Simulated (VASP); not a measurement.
# ZrS2 in VASP: single point with LDA

Aim: the single point of ZrS2 with LDA.

Everything below comes from runs of VASP 6.6.1. Logs are shortened: lines on timing, memory, paths and dates and some standing lists are left out, and cuts for length are marked.

### 1 The cell of the first run

The cell holds a slab with vacuum, 3 atoms: a = 3.586 Å, b = 3.586 Å, c = 23.780 Å, α = 90.00°, β = 90.00°, γ = 120.00°.

### 2 Single point, LDA

Contents of INCAR:

```
SYSTEM = ZrS2
PREC = Accurate
ENCUT = 400
EDIFF = 1E-6
ISMEAR = 0
SIGMA = 0.04
LREAL = .FALSE.
LASPH = .TRUE.
NELM = 120
ALGO = Normal
ISIF = 2
LWAVE = .FALSE.
LCHARG = .FALSE.
LDIPOL = .TRUE.
IDIPOL = 3
DIPOL = 0.5 0.5 0.623
NBANDS = 19
GGA_COMPAT = .FALSE.
NELMDL = -8
```

Contents of KPOINTS:

```
Automatic mesh
0
G
  12 12 1
  0 0 0
```

Contents of POSCAR:

```
ZrS2
1.0
    3.5855948459      0.0000000000      0.0000000000
   -1.7927974229      3.1052162243      0.0000000000
    0.0000000000      0.0000000000     23.7800000000
S Zr
2 1
Direct
    0.0000000000      0.0000000000      0.5617402919
    0.3333333333      0.6666666667      0.6838727751
    0.6666666667      0.3333333333      0.6228887399
```

Potentials or basis: VASP PAW LDA potentials, release 64 (S, Zr_sv).

Started as:

```console
$ cat potpaw_LDA.64/S/POTCAR potpaw_LDA.64/Zr_sv/POTCAR > POTCAR
$ mpirun -np 1 vasp_std > vasp.out
```

OUTCAR:

```text
SYSTEM = ZrS2
   PREC = Accurate
   ENCUT = 400
   EDIFF = 1E-6
   ISMEAR = 0
   LREAL = .FALSE.
   LASPH = .TRUE.
   NELM = 120
   ISIF = 2
   NELMDL = -8

 ion  position               nearest neighbor table
   1  0.000  0.000  0.562-   3 2.53   3 2.53   3 2.53
   2  0.333  0.667  0.684-   3 2.53   3 2.53   3 2.53
   3  0.667  0.333  0.623-   2 2.53   2 2.53   2 2.53   1 2.53   1 2.53   1 2.53

  LATTYP: Found a hexagonal cell.
 ALAT       =     3.5855948459
 C/A-ratio  =     6.6320934244

  Lattice vectors:

 A1 = (   3.5855948459,   0.0000000000,   0.0000000000)
 A2 = (  -1.7927974229,   3.1052162243,   0.0000000000)
 A3 = (   0.0000000000,   0.0000000000,  23.7800000000)

Analysis of symmetry for initial positions (statically):
=====================================================================
 Subroutine PRICEL returns:
 Original cell was already a primitive cell.

 Routine SETGRP: Setting up the symmetry group for a
 hexagonal supercell.

 Subroutine GETGRP returns: Found  6 space group operations
 (whereof  6 operations were pure point group operations)
 out of a pool of 24 trial point group operations.

The static configuration has the point symmetry C_3v.

Analysis of symmetry for dynamics (positions and initial velocities):
=====================================================================
 Subroutine PRICEL returns:
 Original cell was already a primitive cell.

 Routine SETGRP: Setting up the symmetry group for a
 hexagonal supercell.

 Subroutine GETGRP returns: Found  6 space group operations
 (whereof  6 operations were pure point group operations)
 out of a pool of 24 trial point group operations.

The dynamic configuration has the point symmetry C_3v.

 Subroutine INISYM returns: Found  6 space group operations
 (whereof  6 operations are pure point group operations),
 and found     1 'primitive' translations

----------------------------------------------------------------------------------------

                                     Primitive cell

  volume of cell :     264.7676

  direct lattice vectors                    reciprocal lattice vectors
     3.585594846  0.000000000  0.000000000     0.278893752  0.161019383  0.000000000
    -1.792797423  3.105216224  0.000000000     0.000000000  0.322038766  0.000000000
     0.000000000  0.000000000 23.780000000     0.000000000  0.000000000  0.042052145

  length of vectors
     3.585594846  3.585594846 23.780000000     0.322038766  0.322038766  0.042052145

  position of ions in fractional coordinates (direct lattice)
     0.000000000  0.000000000  0.561740292
     0.333333333  0.666666667  0.683872775
     0.666666667  0.333333333  0.622888740

  ion indices of the primitive-cell ions
   primitive index   ion index
                 1           1
                 2           2
                 3           3

----------------------------------------------------------------------------------------

 KPOINTS: Automatic mesh

Automatic generation of k-mesh.
 Grid dimensions read from file:
 generate k-points for:   12   12    1

 Generating k-lattice:

  Cartesian coordinates                     Fractional coordinates (reciprocal lattice)
     0.023241146  0.013418282  0.000000000     0.083333333  0.000000000  0.000000000
     0.000000000  0.026836564  0.000000000     0.000000000  0.083333333  0.000000000
     0.000000000  0.000000000  0.042052145     0.000000000  0.000000000  1.000000000

  Length of vectors
     0.026836564  0.026836564  0.042052145

  Shift w.r.t. Gamma in fractional coordinates (k-lattice)
     0.000000000  0.000000000  0.000000000

 Subroutine IBZKPT returns following result:
 ===========================================

 Found     19 irreducible k-points:

 Following reciprocal coordinates:
            Coordinates               Weight
  0.000000  0.000000  0.000000      1.000000
  0.083333  0.000000  0.000000      6.000000
  0.166667 -0.000000  0.000000      6.000000
  0.250000 -0.000000  0.000000      6.000000
  0.333333 -0.000000  0.000000      6.000000
  0.416667  0.000000  0.000000      6.000000
[... 11 lines left out ...]
  0.333333  0.250000  0.000000     12.000000
  0.333333  0.333333  0.000000      2.000000
   k-points           NKPTS =     19   k-points in BZ     NKDIM =     19   number of bands    NBANDS=     19
   number of dos      NEDOS =    301   number of ions     NIONS =      3
   total plane-waves  NPLWV =  92160
   dimension x,y,z NGX =    24 NGY =   24 NGZ =  160
   dimension x,y,z NGXF=    48 NGYF=   48 NGZF=  320
   ions per type =               2   1
   NGX,Y,Z   is equivalent  to a cutoff of  11.13, 11.13, 11.19 a.u.
   NGXF,Y,Z  is equivalent  to a cutoff of  22.26, 22.26, 22.37 a.u.
 SYSTEM =  ZrS2
   PREC   = accura    normal or accurate (medium, high low for compatibility)
   ISTART =      0    job   : 0-new  1-cont  2-samecut
   ICHARG =      2    charge: 1-file 2-atom 10-const
   ISPIN  =      1    spin polarized calculation?
   LNONCOLLINEAR =      F non collinear calculations
   LSORBIT =      F    spin-orbit coupling
   LASPH  =      T    aspherical Exc in radial PAW
   ENCUT  =  400.0 eV  29.40 Ry    5.42 a.u.   5.85  5.85 38.78*2*pi/ulx,y,z
   NELM   =    120;   NELMIN=  2; NELMDL= -8     # of ELM steps
   EDIFF  = 0.1E-05   stopping-criterion for ELM
   LREAL  =      F    real-space projection
   EDIFFG = 0.1E-04   stopping-criterion for IOM
   NSW    =      0    number of steps for IOM
   IBRION =     -1    ionic relax: 0-MD 1-quasi-New 2-CG
   NFREE  =      0    steps in history (QN), initial steepest desc. (CG)
   ISIF   =      2    stress and relaxation
   ISYM   =      2    0-nonsym 1-usesym 2-fastsym
   POTIM  = 0.5000    time-step for ionic-motion
   TEBEG  =    0.0;   TEEND  =   0.0 temperature during run
   PSTRESS=    0.0 pullay stress
   NELECT =      24.0000    total number of electrons
   NUPDOWN=      -1.0000    fix difference up-down
   EMIN   =  10.00;   EMAX   =-10.00  energy-range for DOS
   EFERMI =   0.00;   METHOD = LEGACY
   ISMEAR =     0;   SIGMA  =   0.04  broadening in eV -4-tet -1-fermi 0-gaus
   EFERMI_NEDOS =   21; number of points for ismear=-14 and -15
   IALGO  =     38    algorithm
   IMIX   =      4    mixing-type and parameters
     AMIX     =   0.40;   BMIX     =  1.00
     AMIX_MAG =   1.60;   BMIX_MAG =  1.00
  volume/ion in A,a.u.               =      88.26       595.58
  Fermi-wavevector in a.u.,A,eV,Ry     =   0.735400  1.389704  7.358209  0.540813
  Thomas-Fermi vector in A             =   1.828587
   LORBIT       =      0    0 simple, 1 ext, 2 COOP (PROOUT), +10 PAW based schemes
   GGA     = CA    functional components
   LHFCALC =     F    Hartree Fock is set to
   AEXX    =    0.0000 exact exchange contribution
   IVDW    =     0    specifies the selected vdW correction
   LEPSILON=     F    determine dielectric tensor
   LRPA    =     F    only Hartree local field effects (RPA)
 non-spin polarized calculation
 Gauss-broadening in eV      SIGMA  =   0.04
  energy-cutoff  :      400.00
  volume of cell :      264.77
 maximum number of plane-waves:      4848
 NGX is ok and might be reduce to    24
   NGX = 11   NGY = 11   NGZ = 77

 number of electron      24.0000001 magnetization

 dipolmoment           0.000000      0.000000     -0.000770 electrons x Angstroem

 Free energy of the ion-electron system (eV)
  ---------------------------------------------------
  ext. energy  EPLUGINS =         0.00000000
  ---------------------------------------------------
  free energy    TOTEN  =       -23.24612989 eV

  energy without entropy =      -23.24612989  energy(sigma->0) =      -23.24612989

 E-fermi :  -3.3840     XC(G=0):  -2.8978

 val. band max:       -3.6565342318   @ k =   0.0000   0.0000   0.0000
 cond. band min:      -2.7755821938   @ k =   0.5000  -0.0000   0.0000
 fundamental gap:      0.8809520380
 Fermi energy:        -3.3839888614

 k-point     1 :       0.0000    0.0000    0.0000
  band No.  band energies     occupation
      1     -52.1271      2.00000
      2     -30.3960      2.00000
      3     -30.2057      2.00000
      4     -30.2057      2.00000
      5     -16.2781      2.00000
      6     -15.0269      2.00000
[... 11 lines left out ...]
     18       1.8746      0.00000
     19       2.3094      0.00000

 k-point     2 :       0.0833    0.0000    0.0000
  band No.  band energies     occupation
      1     -52.1252      2.00000
      2     -30.3907      2.00000
      3     -30.2296      2.00000
      4     -30.2107      2.00000
      5     -16.1975      2.00000
      6     -15.0383      2.00000
[... 11 lines left out ...]
     18       2.1002      0.00000
     19       2.5124      0.00000

 k-point     3 :       0.1667   -0.0000    0.0000
  band No.  band energies     occupation
      1     -52.1202      2.00000
      2     -30.3765      2.00000
      3     -30.2942      2.00000
      4     -30.2245      2.00000
      5     -15.9737      2.00000
      6     -15.0675      2.00000
[... 11 lines left out ...]
     18       2.6127      0.00000
     19       2.9335      0.00000

 k-point     4 :       0.2500   -0.0000    0.0000
  band No.  band energies     occupation
      1     -52.1134      2.00000
      2     -30.3833      2.00000
      3     -30.3546      2.00000
      4     -30.2433      2.00000
      5     -15.6673      2.00000
      6     -15.0911      2.00000
[... 297 lines left out ...]
     18       4.3831      0.00000
     19       4.4796      0.00000

 k-point    18 :       0.3333    0.2500    0.0000
  band No.  band energies     occupation
      1     -52.0972      2.00000
      2     -30.4865      2.00000
      3     -30.3855      2.00000
      4     -30.3093      2.00000
      5     -15.0918      2.00000
      6     -14.8988      2.00000
[... 11 lines left out ...]
     18       4.4738      0.00000
     19       4.7869      0.00000

 k-point    19 :       0.3333    0.3333    0.0000
  band No.  band energies     occupation
      1     -52.0963      2.00000
      2     -30.4433      2.00000
      3     -30.4428      2.00000
      4     -30.3068      2.00000
      5     -14.9798      2.00000
      6     -14.9663      2.00000
[... 11 lines left out ...]
     18       4.8848      0.00000
     19       5.2994      0.00000

------------------------ aborting loop because EDIFF is reached ----------------------------------------

 vacuum level on the upper side and lower side of the slab       (xc-potential included)        -0.047        -0.027

  FORCE on cell =-STRESS in cart. coord.  units (eV):
  Direction    XX          YY          ZZ          XY          YZ          ZX
  --------------------------------------------------------------------------------------
  -------------------------------------------------------------------------------------
  Total        0.3637179      0.3637179     -0.0344998      0.0000000      0.0000000      0.0000000
  in kB        2.2009506      2.2009506     -0.2087673      0.0000000      0.0000000      0.0000000
  external PRESSURE =       1.3977113 kB  Pullay stress =       0.0000000 kB

 VOLUME and BASIS-vectors are now :
 -----------------------------------------------------------------------------
  energy-cutoff  :      400.00
  volume of cell :      264.77
      direct lattice vectors                 reciprocal lattice vectors
     3.585594846  0.000000000  0.000000000     0.278893752  0.161019383  0.000000000
    -1.792797423  3.105216224  0.000000000     0.000000000  0.322038766  0.000000000
     0.000000000  0.000000000 23.780000000     0.000000000  0.000000000  0.042052145

 POSITION                                       TOTAL-FORCE (eV/Angst)
 -----------------------------------------------------------------------------------
      0.00000      0.00000     13.35818        -0.000000      0.000000      0.013458
     -0.00000      2.07014     16.26249         0.000000      0.000000      0.019737
      1.79280      1.03507     14.81229        -0.000000     -0.000000     -0.033195
 -----------------------------------------------------------------------------------
    total drift:                               -0.000000      0.000000      0.000233

  FREE ENERGIE OF THE ION-ELECTRON SYSTEM (eV)
  ---------------------------------------------------
  free  energy   TOTEN  =       -23.2461298911 eV

  energy  without entropy=      -23.2461298911  energy(sigma->0) =      -23.24612989

 vacuum level on the upper side and lower side of the slab         2.705         2.718
```

It took 78 s on 1 thread of Intel Xeon 8481C, shared host; peak memory 0.26 GiB.

Results:

```
Free energy            : -23.2461 eV
Largest force          : 0.033 eV/Å
Band gap on the k mesh : 0.88 eV (least direct gap 1.55 eV)
```

Forces on the atoms (eV/Å):
```
S    0.000  0.000  0.013
S    0.000  0.000  0.020
Zr   0.000  0.000 -0.033
```

Levels at points of the mesh, in eV from the valence-band top:
| k point | band 8 | band 9 | band 10 | band 11 | band 12 | band 13 | band 14 | band 15 | band 16 | band 17 |
| --- | --- | --- | --- | --- | --- | --- | --- | --- | --- | --- |
| (0.00, 0.00, 0.00) | -2.75 | -2.75 | -1.07 | 0.00 | 0.00 | 1.55 | 1.55 | 2.43 | 5.32 | 5.32 |
| (0.50, 0.00, 0.00) | -2.96 | -2.57 | -2.52 | -1.31 | -0.95 | 0.88 | 3.49 | 3.87 | 5.77 | 6.14 |
